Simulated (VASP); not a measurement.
# GaSb (I-4m2) in VASP: further runs

The runs below take GaSb through single point, with PBEsol.

Everything below comes from runs of VASP 6.6.1. Logs are shortened: lines on timing, memory, paths and dates and some standing lists are left out, and cuts for length are marked.

## (1) The cell of the first run

The structure is tetragonal, space group I-4m2 (No. 119). The conventional cell has a = 4.537 Å, b = 4.537 Å, c = 6.264 Å, α = 90.00°, β = 90.00°, γ = 90.00°. Within 3.6 Å of Ga (site symmetry -4m2) lie 4 Sb at 2.76 Å. Sb (site symmetry -4m2) has 4 Ga at 2.76 Å within 3.6 Å.

## (2) Single point, PBEsol (strain +0.050 along x and y, +0.025 along z)

The input, INCAR:

```
SYSTEM = GaSb
ALGO = Normal ; EDIFF = 1E-7
ENCUT = 520 ; GGA = PS
ISIF = 2 ; ISMEAR = 0
LASPH = .True. ; LCHARG = .False.
LREAL = .False. ; LWAVE = .False.
NBANDS = 16 ; NELM = 80
PREC = Accurate ; SIGMA = 0.15
```

The input, KPOINTS:

```
k-points
0
Gamma
  18 18 18
  0 0 0
```

The input, POSCAR:

```
GaSb
1.0
    0.0000000000      3.2083948021      3.1320044496
    3.2083948021      0.0000000000      3.1320044496
    3.2083948021      3.2083948021      0.0000000000
Ga Sb
1 1
Direct
    0.0000000000      0.0000000000      0.0000000000
    0.7500000000      0.7500000000      0.7500000000
```

Potentials or basis: VASP PAW PBE potentials, release 64 (Ga_d, Sb).

Started as:

```sh
$ cat potpaw_PBE.64/Ga_d/POTCAR potpaw_PBE.64/Sb/POTCAR > POTCAR
$ mpirun -np 1 vasp_std > vasp.out
```

OUTCAR:

```text
SYSTEM = GaSb
   EDIFF = 1E-7
   ENCUT = 520
   GGA = PS
   ISIF = 2
   ISMEAR = 0
   LASPH = .True.
   LREAL = .False.
   NELM = 80
   PREC = Accurate

 ion  position               nearest neighbor table
   1  0.000  0.000  0.000-   2 2.76   2 2.76   2 2.76   2 2.76
   2  0.750  0.750  0.750-   1 2.76   1 2.76   1 2.76   1 2.76

  LATTYP: Found a body centered tetragonal cell.
 ALAT       =     4.5373554426
 C/A-ratio  =     1.3805418109

  Lattice vectors:

 A1 = (   0.0000000000,  -3.2083948021,  -3.1320044496)
 A2 = (   0.0000000000,   3.2083948021,  -3.1320044496)
 A3 = (   3.2083948021,   0.0000000000,   3.1320044496)

Analysis of symmetry for initial positions (statically):
=====================================================================
 Subroutine PRICEL returns:
 Original cell was already a primitive cell.

 Routine SETGRP: Setting up the symmetry group for a
 body centered tetragonal supercell.

 Subroutine GETGRP returns: Found  8 space group operations
 (whereof  8 operations were pure point group operations)
 out of a pool of 16 trial point group operations.

The static configuration has the point symmetry D_2d.

Analysis of symmetry for dynamics (positions and initial velocities):
=====================================================================
 Subroutine PRICEL returns:
 Original cell was already a primitive cell.

 Routine SETGRP: Setting up the symmetry group for a
 body centered tetragonal supercell.

 Subroutine GETGRP returns: Found  8 space group operations
 (whereof  8 operations were pure point group operations)
 out of a pool of 16 trial point group operations.

The dynamic configuration has the point symmetry D_2d.

 Subroutine INISYM returns: Found  8 space group operations
 (whereof  8 operations are pure point group operations),
 and found     1 'primitive' translations

----------------------------------------------------------------------------------------

                                     Primitive cell

  volume of cell :      64.4804

  direct lattice vectors                    reciprocal lattice vectors
     0.000000000  3.208394802  3.132004450    -0.155841170  0.155841170  0.159642174
     3.208394802  0.000000000  3.132004450     0.155841170 -0.155841170  0.159642174
     3.208394802  3.208394802  0.000000000     0.155841170  0.155841170 -0.159642174

  length of vectors
     4.483664693  4.483664693  4.537355443     0.272137032  0.272137032  0.272137032

  position of ions in fractional coordinates (direct lattice)
     0.000000000  0.000000000  0.000000000
     0.750000000  0.750000000  0.750000000

  ion indices of the primitive-cell ions
   primitive index   ion index
                 1           1
                 2           2

----------------------------------------------------------------------------------------

 KPOINTS: k-points

Automatic generation of k-mesh.
 Grid dimensions read from file:
 generate k-points for:   18   18   18

 Generating k-lattice:

  Cartesian coordinates                     Fractional coordinates (reciprocal lattice)
    -0.008657843  0.008657843  0.008869010     0.055555556  0.000000000  0.000000000
     0.008657843 -0.008657843  0.008869010     0.000000000  0.055555556  0.000000000
     0.008657843  0.008657843 -0.008869010    -0.000000000 -0.000000000  0.055555556

  Length of vectors
     0.015118724  0.015118724  0.015118724

  Shift w.r.t. Gamma in fractional coordinates (k-lattice)
     0.000000000  0.000000000  0.000000000

 Subroutine IBZKPT returns following result:
 ===========================================

 Found    480 irreducible k-points:

 Following reciprocal coordinates:
            Coordinates               Weight
  0.000000  0.000000  0.000000      1.000000
  0.055556 -0.000000  0.000000      8.000000
  0.111111 -0.000000  0.000000      8.000000
  0.166667  0.000000  0.000000      8.000000
  0.222222  0.000000  0.000000      8.000000
  0.277778  0.000000  0.000000      8.000000
[... 16 lines left out ...]
 -0.277778  0.055556  0.000000      8.000000
 -0.222222  0.055556  0.000000      8.000000
 [... further k-points ...]
   k-points           NKPTS =    480   k-points in BZ     NKDIM =    480   number of bands    NBANDS=     16
   number of dos      NEDOS =    301   number of ions     NIONS =      2
   total plane-waves  NPLWV =  46656
   dimension x,y,z NGX =    36 NGY =   36 NGZ =   36
   dimension x,y,z NGXF=    72 NGYF=   72 NGZF=   72
   ions per type =               1   1
   NGX,Y,Z   is equivalent  to a cutoff of  13.35, 13.35, 13.19 a.u.
   NGXF,Y,Z  is equivalent  to a cutoff of  26.70, 26.70, 26.38 a.u.
 SYSTEM =  GaSb
   PREC   = accura    normal or accurate (medium, high low for compatibility)
   ISTART =      0    job   : 0-new  1-cont  2-samecut
   ICHARG =      2    charge: 1-file 2-atom 10-const
   ISPIN  =      1    spin polarized calculation?
   LNONCOLLINEAR =      F non collinear calculations
[... 28 lines left out ...]
   LORBIT       =      0    0 simple, 1 ext, 2 COOP (PROOUT), +10 PAW based schemes
   GGA     = PS    functional components
   LHFCALC =     F    Hartree Fock is set to
   AEXX    =    0.0000 exact exchange contribution
   IVDW    =     0    specifies the selected vdW correction
   LEPSILON=     F    determine dielectric tensor
   LRPA    =     F    only Hartree local field effects (RPA)
 non-spin polarized calculation
 Gauss-broadening in eV      SIGMA  =   0.15
  energy-cutoff  :      520.00
  volume of cell :       64.48
 maximum number of plane-waves:      1767
 NGX is ok and might be reduce to    36

 number of electron      18.0000009 magnetization

 Free energy of the ion-electron system (eV)
  ---------------------------------------------------
  ext. energy  EPLUGINS =         0.00000000
  ---------------------------------------------------
  free energy    TOTEN  =        -8.03357728 eV

  energy without entropy =       -8.03297408  energy(sigma->0) =       -8.03327568

 E-fermi :   3.6727     XC(G=0):  -8.7608

 val. band max:        3.5843734928   @ k =   0.0556  -0.0000   0.0000
 cond. band min:       3.6747074339   @ k =   0.0000   0.0000   0.0000
 fundamental gap:      0.0903339410
 Fermi energy:         3.6726574724

 k-point     1 :       0.0000    0.0000    0.0000
  band No.  band energies     occupation
      1     -11.2098      2.00000
      2     -11.2098      2.00000
      3     -11.2063      2.00000
      4     -11.1761      2.00000
      5     -11.1722      2.00000
      6      -7.1429      2.00000
[... 8 lines left out ...]
     15      11.7782      0.00000
     16      12.1270      0.00000

 k-point     2 :       0.0556   -0.0000    0.0000
  band No.  band energies     occupation
      1     -11.2100      2.00000
      2     -11.2095      2.00000
      3     -11.2063      2.00000
      4     -11.1761      2.00000
      5     -11.1722      2.00000
      6      -7.1155      2.00000
[... 8 lines left out ...]
     15      11.5395      0.00000
     16      11.8328      0.00000

 k-point     3 :       0.1111   -0.0000    0.0000
  band No.  band energies     occupation
      1     -11.2111      2.00000
      2     -11.2088      2.00000
      3     -11.2060      2.00000
      4     -11.1762      2.00000
      5     -11.1723      2.00000
      6      -7.0340      2.00000
[... 8 lines left out ...]
     15      11.1959      0.00000
     16      11.4378      0.00000

 k-point     4 :       0.1667    0.0000    0.0000
  band No.  band energies     occupation
      1     -11.2131      2.00000
      2     -11.2078      2.00000
      3     -11.2052      2.00000
      4     -11.1763      2.00000
      5     -11.1723      2.00000
      6      -6.9011      2.00000
[... 8 lines left out ...]
     15      10.9686      0.00000
     16      11.1653      0.00000
[... 324 lines left out ...]
 k-point    22 :      -0.3333    0.0556    0.0000
  band No.  band energies     occupation
      1     -11.2227      2.00000
      2     -11.2038      2.00000
      3     -11.2011      2.00000
      4     -11.1760      2.00000
      5     -11.1723      2.00000
      6      -6.1728      2.00000
[... 8 lines left out ...]
     15      11.2507      0.00000
     16      12.1809      0.00000

 k-point    23 :      -0.2778    0.0556    0.0000
  band No.  band energies     occupation
      1     -11.2202      2.00000
      2     -11.2049      2.00000
      3     -11.2019      2.00000
      4     -11.1760      2.00000
      5     -11.1725      2.00000
      6      -6.4096      2.00000
[... 8 lines left out ...]
     15      10.8239      0.00000
     16      11.7835      0.00000

 k-point    24 :      -0.2222    0.0556    0.0000
  band No.  band energies     occupation
      1     -11.2175      2.00000
      2     -11.2062      2.00000
      3     -11.2028      2.00000
      4     -11.1760      2.00000
      5     -11.1726      2.00000
      6      -6.6336      2.00000
[... 8 lines left out ...]
     15      10.6034      0.00000
     16      11.4989      0.00000

 [... further k-points ...]

------------------------ aborting loop because EDIFF is reached ----------------------------------------

  FORCE on cell =-STRESS in cart. coord.  units (eV):
  Direction    XX          YY          ZZ          XY          YZ          ZX
  --------------------------------------------------------------------------------------
  -------------------------------------------------------------------------------------
  Total       -1.9973535     -1.9973535     -1.6206768      0.0000000      0.0000000      0.0000000
  in kB      -49.6292315    -49.6292315    -40.2697580      0.0000000      0.0000000      0.0000000
  external PRESSURE =     -46.5094070 kB  Pullay stress =       0.0000000 kB

 VOLUME and BASIS-vectors are now :
 -----------------------------------------------------------------------------
  energy-cutoff  :      520.00
  volume of cell :       64.48
      direct lattice vectors                 reciprocal lattice vectors
     0.000000000  3.208394802  3.132004450    -0.155841170  0.155841170  0.159642174
     3.208394802  0.000000000  3.132004450     0.155841170 -0.155841170  0.159642174
     3.208394802  3.208394802  0.000000000     0.155841170  0.155841170 -0.159642174

 POSITION                                       TOTAL-FORCE (eV/Angst)
 -----------------------------------------------------------------------------------
      0.00000      0.00000      0.00000        -0.000000     -0.000000      0.000000
      4.81259      4.81259      4.69801         0.000000      0.000000     -0.000000
 -----------------------------------------------------------------------------------
    total drift:                               -0.000000     -0.000000     -0.000001

  FREE ENERGIE OF THE ION-ELECTRON SYSTEM (eV)
  ---------------------------------------------------
  free  energy   TOTEN  =        -8.0335772779 eV

  energy  without entropy=       -8.0329740849  energy(sigma->0) =       -8.03327568
```

Run time: 8.8 min. Hardware: 1 thread of AMD EPYC 7R13 (Zen 3), shared host; peak memory 0.59 GiB.

What came out:

```yaml
Free_energy: -8.0336 eV
Pressure: -4.7 GPa
Band_gap_on_the_k_mesh: 0.09 eV (least direct gap 0.12 eV)
```

Caveat: the cell differs from its parent crystal (strain +0.050 along x and y, +0.025 along z); the cell stands under tension; semilocal functionals underestimate gaps, and a narrow one can read as zero; the PAW data sets were made with another functional, which shifts forces and pressure a little; spin-orbit coupling is left out, which moves the levels of the heavy elements. A k mesh can miss the band edges.

## (3) Single point, PBEsol (strain +0.000 along x and y, +0.025 along z)

The input, INCAR:

```
ALGO     = Normal         # electronic algorithm
EDIFF    = 1E-7           # SCF threshold, eV
ENCUT    = 520            # plane-wave cutoff, eV
GGA      = PS             # functional
ISIF     = 2              # what is computed and relaxed
ISMEAR   = 0              # smearing method
LASPH    = T              # aspherical terms in the spheres
LCHARG   = F              # write CHGCAR
LREAL    = F              # projectors in reciprocal space
LWAVE    = F              # write WAVECAR
NBANDS   = 16             # bands
NELM     = 100            # most SCF steps
PREC     = Accurate       # precision mode
SIGMA    = 0.15           # smearing width, eV
```

The input, KPOINTS:

```
k-points
0
Gamma
  18 18 18
```

The input, POSCAR:

```
GaSb
1.0
    0.0000000000      3.0556140972      3.1320044496
    3.0556140972      0.0000000000      3.1320044496
    3.0556140972      3.0556140972      0.0000000000
Ga Sb
1 1
Direct
    0.0000000000      0.0000000000      0.0000000000
    0.7500000000      0.7500000000      0.7500000000
```

Potentials or basis: VASP PAW PBE potentials, release 64 (Ga_d, Sb).

Started as:

```sh
$ cat potpaw_PBE.64/Ga_d/POTCAR potpaw_PBE.64/Sb/POTCAR > POTCAR
$ mpirun -np 1 vasp_std > vasp.out
```

Run time: 3 min. Hardware: 1 thread of Intel Xeon 6975P-C (Granite Rapids), shared host; peak memory 0.57 GiB.

The run converged. Its results:

```
Free energy            : -8.1479 eV
Pressure               : -1.1 GPa
Band gap on the k mesh : zero (filled and empty bands touch)
```

Stress tensor (GPa, compression positive):
```
-0.75  0.00  0.00
 0.00 -0.75  0.00
 0.00  0.00 -1.87
```

Levels at points of the mesh, in eV from the Fermi level:
```tsv
k point	band 5	band 6	band 7	band 8	band 9	band 10	band 11	band 12	band 13	band 14
(0.00, 0.00, 0.00)	-15.05	-11.50	-0.31	-0.24	-0.10	-0.10	2.60	2.60	2.67	5.46
(0.50, 0.00, 0.00)	-15.05	-9.92	-6.43	-1.36	-1.17	0.15	3.52	3.64	6.19	8.94
(0.50, 0.50, 0.00)	-15.05	-9.18	-6.95	-2.56	-2.56	0.84	1.16	8.37	8.37	9.59
(0.50, 0.00, 0.50)	-15.05	-9.10	-6.84	-2.71	-2.69	0.66	1.01	8.35	8.37	9.64
```

Caveat: the cell differs from its parent crystal (strain +0.000 along x and y, +0.025 along z); semilocal functionals underestimate gaps, and a narrow one can read as zero; the PAW data sets were made with another functional, which shifts forces and pressure a little; spin-orbit coupling is left out, which moves the levels of the heavy elements.

## (4) Single point, PBEsol (strain +0.000 along x and y, +0.050 along z)

The input, INCAR:

```
SYSTEM = GaSb
PREC = Accurate
ENCUT = 520
EDIFF = 1E-7
ISMEAR = 0
SIGMA = 0.15
LREAL = .FALSE.
LASPH = .TRUE.
NELM = 60
ALGO = Normal
ISIF = 2
LWAVE = .FALSE.
LCHARG = .FALSE.
GGA = PS
NBANDS = 16
```

The input, KPOINTS:

```
regular mesh
0
G
  18 18 18
  0 0 0
```

The input, POSCAR:

```
GaSb
1.0
    0.0000000000      3.0556140972      3.2083948021
    3.0556140972      0.0000000000      3.2083948021
    3.0556140972      3.0556140972      0.0000000000
Ga Sb
1 1
Direct
    0.0000000000      0.0000000000      0.0000000000
    0.7500000000      0.7500000000      0.7500000000
```

Started as:

```sh
$ cat potpaw_PBE.64/Ga_d/POTCAR potpaw_PBE.64/Sb/POTCAR > POTCAR
$ mpirun -np 1 vasp_std > vasp.out
```

Run time: 3.3 min. Hardware: 1 thread of Intel Xeon 6975P-C (Granite Rapids), shared host; peak memory 0.58 GiB.

It converged, with:

* Free energy: -8.1231 eV
* Pressure: -2.2 GPa
* Band gap on the k mesh: zero (filled and empty bands touch)

Stress tensor (GPa, compression positive):
```
-1.42  0.00  0.00
 0.00 -1.42  0.00
 0.00  0.00 -3.69
```

Levels at points of the mesh, in eV from the Fermi level:
| k point | band 5 | band 6 | band 7 | band 8 | band 9 | band 10 | band 11 | band 12 | band 13 | band 14 |
| --- | --- | --- | --- | --- | --- | --- | --- | --- | --- | --- |
| (0.00, 0.00, 0.00) | -15.01 | -11.34 | -0.49 | -0.34 | -0.05 | -0.05 | 2.59 | 2.59 | 2.73 | 5.44 |
| (0.50, 0.00, 0.00) | -15.01 | -9.82 | -6.32 | -1.41 | -1.05 | 0.08 | 3.48 | 3.70 | 6.22 | 8.73 |
| (0.50, 0.50, 0.00) | -15.02 | -9.17 | -6.91 | -2.38 | -2.38 | 0.98 | 1.29 | 8.18 | 8.18 | 9.32 |
| (0.50, 0.00, 0.50) | -15.01 | -9.01 | -6.70 | -2.68 | -2.64 | 0.63 | 1.01 | 8.10 | 8.15 | 9.37 |

Caveat: the cell differs from its parent crystal (strain +0.000 along x and y, +0.050 along z); semilocal functionals underestimate gaps, and a narrow one can read as zero; the PAW data sets were made with another functional, which shifts forces and pressure a little; spin-orbit coupling is left out, which moves the levels of the heavy elements.

## (5) Single point, PBEsol (strain +0.025 along x and y, +0.000 along z)

The input, INCAR:

```
  PREC = Accurate
  ENCUT = 520
  EDIFF = 1E-7
  ISMEAR = 0
  SIGMA = 0.15
  LREAL = F
  LASPH = T
  NELM = 100
  ALGO = Normal
  ISIF = 2
  LWAVE = F
  LCHARG = F
  GGA = PS
  NBANDS = 16
```

The input, KPOINTS:

```
Automatic mesh
0
Gamma
  18 18 18
```

The input, POSCAR:

```
GaSb
1.0
    0.0000000000      3.1320044496      3.0556140972
    3.1320044496      0.0000000000      3.0556140972
    3.1320044496      3.1320044496      0.0000000000
Ga Sb
1 1
Direct
    0.0000000000      0.0000000000      0.0000000000
    0.7500000000      0.7500000000      0.7500000000
```

Started as:

```sh
$ cat potpaw_PBE.64/Ga_d/POTCAR potpaw_PBE.64/Sb/POTCAR > POTCAR
$ mpirun -np 1 vasp_std > vasp.out
```

It took 3.5 min on 1 thread of Intel Xeon 6975P-C (Granite Rapids), shared host; peak memory 0.58 GiB.

The run converged. Its results:

```yaml
Free_energy: -8.1329 eV
Pressure: -2.2 GPa
Band_gap_on_the_k_mesh: 0.10 eV (least direct gap 0.13 eV)
```

Stress tensor (GPa, compression positive):
```
-2.53  0.00  0.00
 0.00 -2.53  0.00
 0.00  0.00 -1.52
```

Levels at points of the mesh, in eV from the valence-band top:
| k point | band 7 | band 8 | band 9 | band 10 | band 11 | band 12 |
| --- | --- | --- | --- | --- | --- | --- |
| (0.00, 0.00, 0.00) | -0.32 | -0.04 | -0.04 | 0.10 | 2.73 | 2.80 |
| (0.50, 0.00, 0.00) | -6.16 | -1.16 | -0.99 | 0.26 | 3.66 | 3.80 |
| (0.50, 0.50, 0.00) | -6.54 | -2.51 | -2.51 | 0.78 | 1.16 | 8.39 |
| (0.50, 0.00, 0.50) | -6.65 | -2.38 | -2.36 | 0.96 | 1.30 | 8.33 |

Caveat: the cell differs from its parent crystal (strain +0.025 along x and y, +0.000 along z); the smearing spreads over this small gap; semilocal functionals underestimate gaps, and a narrow one can read as zero; the PAW data sets were made with another functional, which shifts forces and pressure a little; spin-orbit coupling is left out, which moves the levels of the heavy elements. A k mesh can miss the band edges.

## (6) The runs side by side

| cell | gap on the mesh (eV) | pressure (GPa) |
| --- | --- | --- |
| a = 4.484, b = 4.484, c = 4.537 Å, angles 59.6, 59.6, 60.8°, 2 atoms | 0.09 | -4.7 |
| a = 4.376, b = 4.376, c = 4.321 Å, angles 60.4, 60.4, 59.2°, 2 atoms | none | -1.1 |
| a = 4.431, b = 4.431, c = 4.321 Å, angles 60.8, 60.8, 58.4°, 2 atoms | none | -2.2 |
| a = 4.376, b = 4.376, c = 4.429 Å, angles 59.6, 59.6, 60.8°, 2 atoms | 0.10 | -2.2 |

Alike in all rows: task single point; level PBEsol; potentials or basis VASP PAW PBE potentials, release 64 (Ga_d, Sb); no spin polarisation; k mesh 18 × 18 × 18; cutoff (eV) 520; smearing gaussian 0.15 eV.

Caveats: semilocal functionals underestimate gaps, and a narrow one can read as zero; the PAW data sets were made with another functional, which shifts forces and pressure a little; spin-orbit coupling is left out, which moves the levels of the heavy elements; the cell stands under tension (at least some runs); the smearing spreads over this small gap (at least some runs).

Total energies depend on the potentials used, so only differences within one code and one set of settings carry meaning.

The gap in the log of VASP goes by the Fermi energy; the results here count the filled bands.